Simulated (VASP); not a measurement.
# Ge4S (P4mm) in VASP: notebook

The runs below take Ge4S through single point, with PBE.

Everything below comes from runs of VASP 6.6.1. Logs are shortened: lines on timing, memory, paths and dates and some standing lists are left out, and cuts for length are marked.

**1. The cell of the first run**

Symmetry: P4mm, No. 99, tetragonal system. The conventional cell has a = 5.384 Å, b = 5.384 Å, c = 5.217 Å, α = 90.00°, β = 90.00°, γ = 90.00°. Ge (site symmetry m) has 1 S at 2.53 Å and 4 Ge at 2.57 to 2.82 Å within 3.3 Å. S (site symmetry 4mm) has 4 Ge at 2.53 Å within 3.3 Å.

The cell was generated, and may not be a known phase.

**2. Single point, PBE**

Contents of INCAR:

```
SYSTEM = Ge4S
PREC = Accurate
ENCUT = 500
EDIFF = 1E-6
ISMEAR = 0
SIGMA = 0.2
LREAL = .FALSE.
LASPH = .TRUE.
NELM = 120
ALGO = Normal
ISIF = 2
LWAVE = .FALSE.
LCHARG = .FALSE.
GGA = PE
NBANDS = 39
GGA_COMPAT = .FALSE.
```

Contents of KPOINTS:

```
Automatic mesh
0
G
  3 3 4
  0 0 0
```

Contents of POSCAR:

```
Ge4S
1.0
    5.3842642542      0.0000000000      0.0000000000
    0.0000000000      5.3842642542      0.0000000000
    0.0000000000      0.0000000000      5.2167673032
Ge S
4 1
Direct
    0.2615620823      0.2615620823      0.2143019572
    0.7384379177      0.7384379177      0.2143019572
    0.7384379177      0.2615620823      0.2143019572
    0.2615620823      0.7384379177      0.2143019572
    0.5000000000      0.5000000000      0.8758227311
```

Potentials or basis: VASP PAW PBE potentials, release 64 (Ge_d, S).

Launch:

```console
cat potpaw_PBE.64/Ge_d/POTCAR potpaw_PBE.64/S/POTCAR > POTCAR
mpirun -np 1 vasp_std > vasp.out
```

OUTCAR:

```text
SYSTEM = Ge4S
   PREC = Accurate
   ENCUT = 500
   EDIFF = 1E-6
   ISMEAR = 0
   LREAL = .FALSE.
   LASPH = .TRUE.
   NELM = 120
   ISIF = 2
   GGA = PE

 ion  position               nearest neighbor table
   1  0.262  0.262  0.214-   5 2.53   4 2.57   3 2.57   4 2.82   3 2.82
   2  0.738  0.738  0.214-   5 2.53   4 2.57   3 2.57   3 2.82   4 2.82
   3  0.738  0.262  0.214-   5 2.53   2 2.57   1 2.57   1 2.82   2 2.82
   4  0.262  0.738  0.214-   5 2.53   2 2.57   1 2.57   1 2.82   2 2.82
   5  0.500  0.500  0.876-   1 2.53   2 2.53   3 2.53   4 2.53

  LATTYP: Found a simple tetragonal cell.
 ALAT       =     5.3842642542
 C/A-ratio  =     0.9688913948

  Lattice vectors:

 A1 = (   5.3842642542,   0.0000000000,   0.0000000000)
 A2 = (   0.0000000000,   5.3842642542,   0.0000000000)
 A3 = (   0.0000000000,   0.0000000000,   5.2167673032)

Analysis of symmetry for initial positions (statically):
=====================================================================
 Subroutine PRICEL returns:
 Original cell was already a primitive cell.

 Routine SETGRP: Setting up the symmetry group for a
 simple tetragonal supercell.

 Subroutine GETGRP returns: Found  8 space group operations
 (whereof  8 operations were pure point group operations)
 out of a pool of 16 trial point group operations.

The static configuration has the point symmetry C_4v.

Analysis of symmetry for dynamics (positions and initial velocities):
=====================================================================
 Subroutine PRICEL returns:
 Original cell was already a primitive cell.

 Routine SETGRP: Setting up the symmetry group for a
 simple tetragonal supercell.

 Subroutine GETGRP returns: Found  8 space group operations
 (whereof  8 operations were pure point group operations)
 out of a pool of 16 trial point group operations.

The dynamic configuration has the point symmetry C_4v.

 Subroutine INISYM returns: Found  8 space group operations
 (whereof  8 operations are pure point group operations),
 and found     1 'primitive' translations

----------------------------------------------------------------------------------------

                                     Primitive cell

  volume of cell :     151.2357

  direct lattice vectors                    reciprocal lattice vectors
     5.384264254  0.000000000  0.000000000     0.185726397  0.000000000  0.000000000
     0.000000000  5.384264254  0.000000000     0.000000000  0.185726397  0.000000000
     0.000000000  0.000000000  5.216767303     0.000000000  0.000000000  0.191689593

  length of vectors
     5.384264254  5.384264254  5.216767303     0.185726397  0.185726397  0.191689593

  position of ions in fractional coordinates (direct lattice)
     0.261562082  0.261562082  0.214301957
     0.738437918  0.738437918  0.214301957
     0.738437918  0.261562082  0.214301957
     0.261562082  0.738437918  0.214301957
     0.500000000  0.500000000  0.875822731

  ion indices of the primitive-cell ions
   primitive index   ion index
                 1           1
                 2           2
                 3           3
                 4           4
                 5           5

----------------------------------------------------------------------------------------

 KPOINTS: Automatic mesh

Automatic generation of k-mesh.
 Grid dimensions read from file:
 generate k-points for:    3    3    4

 Generating k-lattice:

  Cartesian coordinates                     Fractional coordinates (reciprocal lattice)
     0.061908799  0.000000000  0.000000000     0.333333333  0.000000000  0.000000000
     0.000000000  0.061908799  0.000000000     0.000000000  0.333333333  0.000000000
     0.000000000  0.000000000  0.047922398     0.000000000  0.000000000  0.250000000

  Length of vectors
     0.061908799  0.061908799  0.047922398

  Shift w.r.t. Gamma in fractional coordinates (k-lattice)
     0.000000000  0.000000000  0.000000000

 Subroutine IBZKPT returns following result:
 ===========================================

 Found      9 irreducible k-points:

 Following reciprocal coordinates:
            Coordinates               Weight
  0.000000  0.000000  0.000000      1.000000
  0.333333  0.000000  0.000000      4.000000
  0.333333  0.333333  0.000000      4.000000
  0.000000  0.000000  0.250000      2.000000
  0.333333  0.000000  0.250000      8.000000
  0.333333  0.333333  0.250000      8.000000
  0.000000  0.000000  0.500000      1.000000
  0.333333  0.000000  0.500000      4.000000
  0.333333  0.333333  0.500000      4.000000
   k-points           NKPTS =      9   k-points in BZ     NKDIM =      9   number of bands    NBANDS=     39
   number of dos      NEDOS =    301   number of ions     NIONS =      5
   total plane-waves  NPLWV =  64000
   dimension x,y,z NGX =    40 NGY =   40 NGZ =   40
   dimension x,y,z NGXF=    80 NGYF=   80 NGZF=   80
   ions per type =               4   1
   NGX,Y,Z   is equivalent  to a cutoff of  12.35, 12.35, 12.75 a.u.
   NGXF,Y,Z  is equivalent  to a cutoff of  24.70, 24.70, 25.49 a.u.
 SYSTEM =  Ge4S
   PREC   = accura    normal or accurate (medium, high low for compatibility)
   ISTART =      0    job   : 0-new  1-cont  2-samecut
   ICHARG =      2    charge: 1-file 2-atom 10-const
   ISPIN  =      1    spin polarized calculation?
   LNONCOLLINEAR =      F non collinear calculations
   LSORBIT =      F    spin-orbit coupling
   LASPH  =      T    aspherical Exc in radial PAW
   ENCUT  =  500.0 eV  36.75 Ry    6.06 a.u.   9.82  9.82  9.51*2*pi/ulx,y,z
   NELM   =    120;   NELMIN=  2; NELMDL= -5     # of ELM steps
   EDIFF  = 0.1E-05   stopping-criterion for ELM
   LREAL  =      F    real-space projection
   EDIFFG = 0.1E-04   stopping-criterion for IOM
   NSW    =      0    number of steps for IOM
   IBRION =     -1    ionic relax: 0-MD 1-quasi-New 2-CG
   NFREE  =      0    steps in history (QN), initial steepest desc. (CG)
   ISIF   =      2    stress and relaxation
   ISYM   =      2    0-nonsym 1-usesym 2-fastsym
   POTIM  = 0.5000    time-step for ionic-motion
   TEBEG  =    0.0;   TEEND  =   0.0 temperature during run
   PSTRESS=    0.0 pullay stress
   NELECT =      62.0000    total number of electrons
   NUPDOWN=      -1.0000    fix difference up-down
   EMIN   =  10.00;   EMAX   =-10.00  energy-range for DOS
   EFERMI =   0.00;   METHOD = LEGACY
   ISMEAR =     0;   SIGMA  =   0.20  broadening in eV -4-tet -1-fermi 0-gaus
   EFERMI_NEDOS =   21; number of points for ismear=-14 and -15
   IALGO  =     38    algorithm
   IMIX   =      4    mixing-type and parameters
     AMIX     =   0.40;   BMIX     =  1.00
     AMIX_MAG =   1.60;   BMIX_MAG =  1.00
  volume/ion in A,a.u.               =      30.25       204.12
  Fermi-wavevector in a.u.,A,eV,Ry     =   1.216151  2.298191 20.123317  1.479022
  Thomas-Fermi vector in A             =   2.351514
   LORBIT       =      0    0 simple, 1 ext, 2 COOP (PROOUT), +10 PAW based schemes
   GGA     = PE    functional components
   LHFCALC =     F    Hartree Fock is set to
   AEXX    =    0.0000 exact exchange contribution
   IVDW    =     0    specifies the selected vdW correction
   LEPSILON=     F    determine dielectric tensor
   LRPA    =     F    only Hartree local field effects (RPA)
 non-spin polarized calculation
 Gauss-broadening in eV      SIGMA  =   0.20
  energy-cutoff  :      500.00
  volume of cell :      151.24
 maximum number of plane-waves:      3866
 NGX is ok and might be reduce to    40

 number of electron      61.9999953 magnetization

 Free energy of the ion-electron system (eV)
  ---------------------------------------------------
  ext. energy  EPLUGINS =         0.00000000
  ---------------------------------------------------
  free energy    TOTEN  =       -20.19242124 eV

  energy without entropy =      -20.12697048  energy(sigma->0) =      -20.15969586

 E-fermi :   2.7060     XC(G=0):  -8.1794

 val. band max:        2.6618551600   @ k =   0.3333   0.3333   0.2500
 cond. band min:       2.7185337711   @ k =   0.0000   0.0000   0.2500
 fundamental gap:      0.0566786111
 Fermi energy:         2.7060289857

 k-point     1 :       0.0000    0.0000    0.0000
  band No.  band energies     occupation
      1     -22.2384      2.00000
      2     -22.2121      2.00000
      3     -22.2002      2.00000
      4     -22.1976      2.00000
      5     -22.1976      2.00000
      6     -22.1547      2.00000
[... 31 lines left out ...]
     38       7.2378      0.00000
     39       8.0523      0.00000

 k-point     2 :       0.3333    0.0000    0.0000
  band No.  band energies     occupation
      1     -22.2189      2.00000
      2     -22.2011      2.00000
      3     -22.1984      2.00000
      4     -22.1767      2.00000
      5     -22.1609      2.00000
      6     -22.1607      2.00000
[... 31 lines left out ...]
     38       7.1340      0.00000
     39       8.4233      0.00000

 k-point     3 :       0.3333    0.3333    0.0000
  band No.  band energies     occupation
      1     -22.1878      2.00000
      2     -22.1791      2.00000
      3     -22.1704      2.00000
      4     -22.1645      2.00000
      5     -22.1640      2.00000
      6     -22.1459      2.00000
[... 31 lines left out ...]
     38       6.9883      0.00000
     39       7.7170      0.00000

 k-point     4 :       0.0000    0.0000    0.2500
  band No.  band energies     occupation
      1     -22.2384      2.00000
      2     -22.2121      2.00000
      3     -22.2002      2.00000
      4     -22.1976      2.00000
      5     -22.1976      2.00000
      6     -22.1547      2.00000
[... 31 lines left out ...]
     38       7.0254      0.00000
     39       8.1847      0.00000

 k-point     5 :       0.3333    0.0000    0.2500
  band No.  band energies     occupation
      1     -22.2188      2.00000
      2     -22.2010      2.00000
      3     -22.1984      2.00000
      4     -22.1767      2.00000
      5     -22.1608      2.00000
      6     -22.1607      2.00000
[... 31 lines left out ...]
     38       7.7625      0.00000
     39       8.0931      0.00000

 k-point     6 :       0.3333    0.3333    0.2500
  band No.  band energies     occupation
      1     -22.1878      2.00000
      2     -22.1791      2.00000
      3     -22.1704      2.00000
      4     -22.1644      2.00000
      5     -22.1639      2.00000
      6     -22.1459      2.00000
[... 31 lines left out ...]
     38       7.1520      0.00000
     39       7.9950      0.00000

 k-point     7 :       0.0000    0.0000    0.5000
  band No.  band energies     occupation
      1     -22.2384      2.00000
      2     -22.2121      2.00000
      3     -22.2001      2.00000
      4     -22.1976      2.00000
      5     -22.1976      2.00000
      6     -22.1548      2.00000
[... 31 lines left out ...]
     38       7.3808      0.00000
     39       7.9979      0.00000

 k-point     8 :       0.3333    0.0000    0.5000
  band No.  band energies     occupation
      1     -22.2188      2.00000
      2     -22.2010      2.00000
      3     -22.1985      2.00000
      4     -22.1767      2.00000
      5     -22.1608      2.00000
      6     -22.1608      2.00000
[... 31 lines left out ...]
     38       7.6356      0.00000
     39       8.7219      0.00000

 k-point     9 :       0.3333    0.3333    0.5000
  band No.  band energies     occupation
      1     -22.1878      2.00000
      2     -22.1791      2.00000
      3     -22.1704      2.00000
      4     -22.1644      2.00000
      5     -22.1639      2.00000
      6     -22.1459      2.00000
[... 31 lines left out ...]
     38       7.2925      0.00000
     39       8.0923      0.00000

------------------------ aborting loop because EDIFF is reached ----------------------------------------

  FORCE on cell =-STRESS in cart. coord.  units (eV):
  Direction    XX          YY          ZZ          XY          YZ          ZX
  --------------------------------------------------------------------------------------
  -------------------------------------------------------------------------------------
  Total        0.3020570      0.3020570      0.2690194      0.0000000      0.0000000      0.0000000
  in kB        3.1999658      3.1999658      2.8499685      0.0000000      0.0000000      0.0000000
  external PRESSURE =       3.0833001 kB  Pullay stress =       0.0000000 kB

 VOLUME and BASIS-vectors are now :
 -----------------------------------------------------------------------------
  energy-cutoff  :      500.00
  volume of cell :      151.24
      direct lattice vectors                 reciprocal lattice vectors
     5.384264254  0.000000000  0.000000000     0.185726397  0.000000000  0.000000000
     0.000000000  5.384264254  0.000000000     0.000000000  0.185726397  0.000000000
     0.000000000  0.000000000  5.216767303     0.000000000  0.000000000  0.191689593

 POSITION                                       TOTAL-FORCE (eV/Angst)
 -----------------------------------------------------------------------------------
      1.40832      1.40832      1.11796         0.013724      0.013724     -0.004659
      3.97594      3.97594      1.11796        -0.013724     -0.013724     -0.004659
      3.97594      1.40832      1.11796        -0.013724      0.013724     -0.004659
      1.40832      3.97594      1.11796         0.013724     -0.013724     -0.004659
      2.69213      2.69213      4.56896        -0.000000      0.000000      0.018637
 -----------------------------------------------------------------------------------
    total drift:                               -0.000000      0.000000     -0.004521

  FREE ENERGIE OF THE ION-ELECTRON SYSTEM (eV)
  ---------------------------------------------------
  free  energy   TOTEN  =       -20.1924212447 eV

  energy  without entropy=      -20.1269704798  energy(sigma->0) =      -20.15969586
```

It took 51 s on 1 thread of Intel Xeon 8481C, shared host; peak memory 0.25 GiB.

What came out:

| Item | Value |
| --- | --- |
| Free energy | -20.1924 eV |
| Pressure | 0.3 GPa |
| Largest force | 0.020 eV/Å |
| Band gap on the k mesh | zero (bands 31 and 32 overlap by 1.15 eV) |

Forces in eV/Å, atoms in the order of the input:
```
Ge   0.014  0.014 -0.005
Ge  -0.014 -0.014 -0.005
Ge  -0.014  0.014 -0.005
Ge   0.014 -0.014 -0.005
S    0.000  0.000  0.019
```

Caveat: the k points lie up to 0.39 Å⁻¹ apart, too coarse for converged energies and pressures of a metal.

**3. Single point, PBE**

This run uses another cell than the first one, of 27.91 Å³/atom.

Contents of INCAR:

```
SYSTEM = Ge4S
PREC = Accurate ; ENCUT = 500
EDIFF = 1E-6 ; ISMEAR = 0
SIGMA = 0.2 ; LREAL = .False.
LASPH = .True. ; NELM = 120
ALGO = Normal ; ISIF = 2
LWAVE = .False. ; LCHARG = .False.
GGA = PE ; NBANDS = 39
GGA_COMPAT = .False.
```

Contents of KPOINTS:

```
Automatic mesh
0
Gamma
  4 4 3
  0 0 0
```

Contents of POSCAR:

```
Ge4S
1.0
    5.2061286791      0.0000000000      0.0000000000
    0.0000000000      5.2061286791      0.0000000000
    0.0000000000      0.0000000000      5.1484813889
Ge S
4 1
Direct
    0.2496026150      0.2496026150      0.4436507955
    0.7503973850      0.7503973850      0.4436507955
    0.7503973850      0.2496026150      0.4436507955
    0.2496026150      0.7503973850      0.4436507955
    0.0000000000      0.0000000000      0.0806204481
```

Potentials or basis: VASP PAW PBE potentials, release 64 (Ge_d, S).

Launch:

```console
cat potpaw_PBE.64/Ge_d/POTCAR potpaw_PBE.64/S/POTCAR > POTCAR
mpirun -np 1 vasp_std > vasp.out
```

Wall time 32 s (1 thread of Intel Xeon 8481C, shared host); peak memory 0.25 GiB.

The run converged. Its results:

| Property | Result |
| --- | --- |
| Free energy | -20.0273 eV |
| Pressure | 0.4 GPa |
| Largest force | 0.033 eV/Å |
| Band gap on the k mesh | zero (bands 31 and 32 overlap by 2.00 eV) |

Forces in eV/Å, atoms in the order of the input:
```
Ge   0.015  0.015 -0.008
Ge  -0.015 -0.015 -0.008
Ge  -0.015  0.015 -0.008
Ge   0.015 -0.015 -0.008
S    0.000  0.000  0.033
```

Stress tensor (GPa, compression positive):
```
0.66 0.00 0.00
0.00 0.66 0.00
0.00 0.00 0.03
```

Levels at points of the mesh, in eV from the Fermi level:
| k point | band 28 | band 29 | band 30 | band 31 | band 32 | band 33 | band 34 | band 35 |
| --- | --- | --- | --- | --- | --- | --- | --- | --- |
| (0.00, 0.00, 0.00) | -3.08 | -3.08 | -2.53 | -0.76 | -0.76 | 0.21 | 1.89 | 1.89 |
| (0.50, 0.00, 0.00) | -2.91 | -2.61 | -1.81 | -0.35 | 0.51 | 1.31 | 2.25 | 2.28 |
| (0.50, 0.50, 0.00) | -3.06 | -0.02 | 0.68 | 0.68 | 1.31 | 1.62 | 1.82 | 1.82 |

Caveat: the k points lie up to 0.41 Å⁻¹ apart, too coarse for converged energies and pressures of a metal.

The gap in the log of VASP goes by the Fermi energy; the results here count the filled bands.